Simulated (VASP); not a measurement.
# Zr4Si3 (I-43m) in VASP: notebook, part 2 of 2

VASP 6.6.1. The steps go on from the part before.

### Step 4. Relaxation of cell and atoms, PBE

This run uses another cell than the first one, of 19.83 Å³/atom.

Contents of INCAR:

```
SYSTEM = Zr4Si3
PREC = Accurate ; ENCUT = 600
EDIFF = 1E-6 ; ISMEAR = 0
SIGMA = 0.2 ; LREAL = .False.
LASPH = .True. ; NELM = 60
ALGO = Normal ; ISIF = 3
LWAVE = .False. ; LCHARG = .False.
GGA = PE ; IBRION = 2
NSW = 36 ; EDIFFG = -0.08
```

Contents of KPOINTS:

```
Automatic mesh
0
Gamma
  4 4 4
  0 0 0
```

Contents of POSCAR:

```
Zr4Si3
1.0
   -3.2616450900      3.2616450900      3.2616450900
    3.2616450900     -3.2616450900      3.2616450900
    3.2616450900      3.2616450900     -3.2616450900
Zr Si
4 3
Direct
    0.5413274700      0.5413274700      0.5413274700
    0.0000000000      0.0000000000      0.4586725300
    0.0000000000      0.4586725300      0.0000000000
    0.4586725300      0.0000000000      0.0000000000
    0.0000000000      0.5000000000      0.5000000000
    0.5000000000      0.0000000000      0.5000000000
    0.5000000000      0.5000000000      0.0000000000
```

Potentials or basis: VASP PAW PBE potentials, release 64 (Zr_sv, Si).

Run with:

```sh
cat potpaw_PBE.64/Zr_sv/POTCAR potpaw_PBE.64/Si/POTCAR > POTCAR
mpirun -np 1 vasp_std > vasp.out
```

OUTCAR:

```text
SYSTEM = Zr4Si3
   PREC = Accurate
   ENCUT = 600
   EDIFF = 1E-6
   ISMEAR = 0
   LREAL = .False.
   LASPH = .True.
   NELM = 60
   ISIF = 3
   GGA = PE
   IBRION = 2
   NSW = 36
   EDIFFG = -0.08

 ion  position               nearest neighbor table
   1  0.541  0.541  0.541-   5 2.76   6 2.76   7 2.76   7 2.91   6 2.91   5 2.91   2 3.28   3 3.28
                             4 3.28   4 3.28   3 3.28   2 3.28
   2  0.000  0.000  0.459-   5 2.76   6 2.76   7 2.76   5 2.91   6 2.91   7 2.91   4 3.28   3 3.28
                             1 3.28   4 3.28   1 3.28   3 3.28
   3  0.000  0.459  0.000-   5 2.76   7 2.76   6 2.76   5 2.91   7 2.91   6 2.91   4 3.28   2 3.28
                             1 3.28   4 3.28   1 3.28   2 3.28
   4  0.459  0.000  0.000-   6 2.76   7 2.76   5 2.76   6 2.91   7 2.91   5 2.91   2 3.28   2 3.28
                             1 3.28   3 3.28   1 3.28   3 3.28
   5  0.000  0.500  0.500-   1 2.76   4 2.76   3 2.76   2 2.76   1 2.91   2 2.91   3 2.91   4 2.91

   6  0.500  0.000  0.500-   1 2.76   3 2.76   4 2.76   2 2.76   4 2.91   2 2.91   1 2.91   3 2.91

   7  0.500  0.500  0.000-   2 2.76   4 2.76   3 2.76   1 2.76   1 2.91   3 2.91   4 2.91   2 2.91

  LATTYP: Found a body centered cubic cell.
 ALAT       =     6.5232901800

  Lattice vectors:

 A1 = (  -3.2616450900,   3.2616450900,   3.2616450900)
 A2 = (   3.2616450900,  -3.2616450900,   3.2616450900)
 A3 = (   3.2616450900,   3.2616450900,  -3.2616450900)

Analysis of symmetry for initial positions (statically):
=====================================================================
 Subroutine PRICEL returns:
 Original cell was already a primitive cell.
[... 172 lines left out ...]
  -------------------------------------------------------------------------------------
  Total       -1.2833976     -1.2833976     -1.2833976     -0.0000000     -0.0000000      0.0000000
  in kB      -14.8150017    -14.8150017    -14.8150017     -0.0000000     -0.0000000      0.0000000
  external PRESSURE =     -14.8150017 kB  Pullay stress =       0.0000000 kB
[... 104 lines left out ...]
  FREE ENERGIE OF THE ION-ELECTRON SYSTEM (eV)
  ---------------------------------------------------
  free  energy   TOTEN  =       -53.6443470810 eV

  energy  without entropy=      -53.5587468535  energy(sigma->0) =      -53.60154697

[... ionic steps 4 to 9 ...]

--------------------------------------- Ionic step       10  -------------------------------------------

 number of electron      60.0000001 magnetization

------------------------ aborting loop because EDIFF is reached ----------------------------------------
[... 77 lines left out ...]
--------------------------------------- Ionic step       12  -------------------------------------------

 number of electron      60.0000001 magnetization

 Free energy of the ion-electron system (eV)
  ---------------------------------------------------
  ext. energy  EPLUGINS =         0.00000000
  ---------------------------------------------------
  free energy    TOTEN  =       -54.23584009 eV

  energy without entropy =      -54.12741305  energy(sigma->0) =      -54.18162657

 E-fermi :   9.1652     XC(G=0): -11.1386

 val. band max:        9.0658288819   @ k =   0.2500   0.0000   0.0000
 cond. band min:       9.1890442856   @ k =   0.2500   0.2500   0.2500
 fundamental gap:      0.1232154037
 Fermi energy:         9.1652174105

 k-point     1 :       0.0000    0.0000    0.0000
  band No.  band energies     occupation
      1     -39.4686      2.00000
      2     -39.4041      2.00000
      3     -39.4041      2.00000
      4     -39.4041      2.00000
      5     -17.6753      2.00000
      6     -17.6753      2.00000
[... 335 lines left out ...]
  FREE ENERGIE OF THE ION-ELECTRON SYSTEM (eV)
  ---------------------------------------------------
  free  energy   TOTEN  =       -54.2358400919 eV

  energy  without entropy=      -54.1274130465  energy(sigma->0) =      -54.18162657

 reached required accuracy - stopping structural energy minimisation
```

OSZICAR:

```text
N       E                     dE             d eps       ncg     rms          rms(c)
DAV:   1     0.603556965967E+03    0.60356E+03   -0.33310E+04   584   0.179E+03
DAV:   2    -0.581185547495E+00   -0.60414E+03   -0.59301E+03   652   0.468E+02
DAV:   3    -0.529576736423E+02   -0.52376E+02   -0.51266E+02   928   0.105E+02
[... 121 lines left out ...]
DAV:   4    -0.542356566092E+02   -0.25029E-03   -0.37778E-03   804   0.237E-01    0.847E-02
DAV:   5    -0.542357658875E+02   -0.10928E-03   -0.61987E-04   880   0.118E-01    0.714E-02
DAV:   6    -0.542358411840E+02   -0.75297E-04   -0.16610E-04   876   0.582E-02    0.645E-03
DAV:   7    -0.542358404479E+02    0.73612E-06   -0.19565E-05   808   0.211E-02    0.360E-03
DAV:   8    -0.542358400919E+02    0.35599E-06   -0.10312E-06   404   0.575E-03
  12 F= -.54235840E+02 E0= -.54181627E+02  d E =-.133929E-01
```

CONTCAR:

```text
Zr4Si3
   1.00000000000000
    -3.2295167232950850    3.2295167232950850    3.2295167232950850
     3.2295167232950850   -3.2295167232950850    3.2295167232950850
     3.2295167232950850    3.2295167232950850   -3.2295167232950850
  Zr              Si
     4     3
Direct
     0.6030688144131739    0.6030688144131739    0.6030688144131739
     0.0000000000000000    0.0000000000000000    0.3969311855868259
     0.0000000000000000    0.3969311855868259    0.0000000000000000
     0.3969311855868259    0.0000000000000000    0.0000000000000000
     0.0000000000000000    0.5000000000000000    0.5000000000000000
     0.5000000000000000    0.0000000000000000    0.5000000000000000
     0.5000000000000000    0.5000000000000000    0.0000000000000000

  0.00000000E+00  0.00000000E+00  0.00000000E+00
  0.00000000E+00  0.00000000E+00  0.00000000E+00
  0.00000000E+00  0.00000000E+00  0.00000000E+00
  0.00000000E+00  0.00000000E+00  0.00000000E+00
  0.00000000E+00  0.00000000E+00  0.00000000E+00
  0.00000000E+00  0.00000000E+00  0.00000000E+00
  0.00000000E+00  0.00000000E+00  0.00000000E+00
```

It took 3.9 min on 1 thread of Intel Xeon 6975P-C (Granite Rapids), shared host; peak memory 0.35 GiB.

Results:

```
Free energy                           : -54.2358 eV
Relaxed volume                        : 19.25 Å³/atom
Relaxed cell                          : a = 5.594 Å, b = 5.594 Å, c = 5.594 Å, α = 109.47°, β = 109.47°, γ = 109.47°
Space group after relaxing (to 0.1 Å) : I-43m (No. 217)
Energy gained by relaxing             : 93.4 meV/atom
Ionic steps                           : 12
Pressure after relaxing               : 0.1 GPa
Largest force after relaxing          : 0.016 eV/Å
Band gap on the k mesh                : zero (bands 30 and 31 overlap by 1.13 eV)
```

Forces in eV/Å, atoms in the order of the input:
```
Zr  -0.009 -0.009 -0.009
Zr   0.009  0.009 -0.009
Zr   0.009 -0.009  0.009
Zr  -0.009  0.009  0.009
Si   0.000  0.000  0.000
Si   0.000  0.000  0.000
Si   0.000  0.000  0.000
```

Step by step:
| step | energy change (eV) | largest force (eV/Å) | pressure (GPa) | volume (Å³) |
| --- | --- | --- | --- | --- |
| 1 | 0.0000 | 0.5135 | -1.48 | 138.79 |
| 2 | -0.0563 | 0.6134 | 1.50 | 135.14 |
| 3 | -0.0620 | 0.6539 | 3.00 | 133.48 |
| 4 | -0.0884 | 0.6691 | 3.15 | 133.23 |
| 5 | -0.1687 | 0.6833 | 3.62 | 132.48 |
| 6 | -0.3225 | 0.6654 | 4.59 | 131.00 |
| 7 | -0.4938 | 0.2262 | 7.00 | 128.06 |
| 8 | -0.5906 | 0.0662 | 4.46 | 130.28 |
| 9 | -0.6400 | 0.1542 | 1.09 | 133.70 |
| 10 | -0.6401 | 0.1459 | 1.22 | 133.56 |
| 11 | -0.6456 | 0.1127 | 0.93 | 133.85 |
| 12 | -0.6535 | 0.0157 | 0.08 | 134.73 |

Final structure:
```
Zr Si
1.0
    -3.22952    3.22952    3.22952
     3.22952   -3.22952    3.22952
     3.22952    3.22952   -3.22952
Zr Si
4 3
Direct
  0.60307 0.60307 0.60307
  0.00000 0.00000 0.39693
  0.00000 0.39693 0.00000
  0.39693 0.00000 0.00000
  0.00000 0.50000 0.50000
  0.50000 0.00000 0.50000
  0.50000 0.50000 0.00000
```

### Step 5. Summary

```csv
task,cell,k mesh,cutoff (eV),smearing,gap on the mesh (eV),pressure (GPa),largest force (eV/Å)
single point,"a = 5.601 Å, angles 109.5°, 7 atoms, atomic positions A",4 × 4 × 4,520,gaussian 0.2 eV,none,-0.4,0.03
single point,"a = 5.594 Å, angles 109.5°, 7 atoms, atomic positions B",8 × 8 × 8,520,gaussian 0.1 eV,none,0.0,-
relaxation of cell and atoms,"relaxed from a = 5.649 Å, angles 109.5°, 7 atoms, atomic positions C",4 × 4 × 4,600,gaussian 0.2 eV,none,0.1,0.02
```

Alike in all rows: level PBE; potentials or basis VASP PAW PBE potentials, release 64 (Zr_sv, Si); no spin polarisation.

Absolute energies hang on the potentials; compare differences alone.

The gap in the log of VASP goes by the Fermi energy; the results here count the filled bands.